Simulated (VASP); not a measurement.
Input of a VASP 6.6.1 run:

INCAR

```
SYSTEM = Rh2O
  PREC = Accurate
  ENCUT = 520
  EDIFF = 1E-6
  ISMEAR = -1
  SIGMA = 0.06122561905347299
  LREAL = .FALSE.
  LASPH = .TRUE.
  NELM = 60
  ALGO = Normal
  ISIF = 2
  LWAVE = .FALSE.
  LCHARG = .FALSE.
  GGA = PE
  NBANDS = 25
```

KPOINTS

```
regular mesh
0
G
  12 12 12
  0 0 0
```

File POSCAR:

```
Rh2O
1.0
    0.0000000000      2.6520930053      2.6520930053
    2.6520930053      0.0000000000      2.6520930053
    2.6520930053      2.6520930053      0.0000000000
Rh O
2 1
Direct
    0.2500000000      0.2500000000      0.2500000000
    0.7500000000      0.7500000000      0.7500000000
    0.0000000000      0.0000000000      0.0000000000
```

Potentials or basis: VASP PAW PBE potentials, release 64 (Rh_pv, O).

Launch:

```bash
$ cat potpaw_PBE.64/Rh_pv/POTCAR potpaw_PBE.64/O/POTCAR > POTCAR
$ mpirun -np 1 vasp_std > vasp.out
```

Task: Predict the pressure.

Result: 8.5 GPa.

Task: Estimate the band gap on the k mesh.

Result: Zero (bands 18 and 19 overlap by 0.59 eV).

Caveat: the cell stands under pressure.

The PBE single point behind this (3 atoms in its input) took 67 s of wall time on one MPI rank of AMD EPYC 9755. The host was shared with other jobs, which can slow a run.
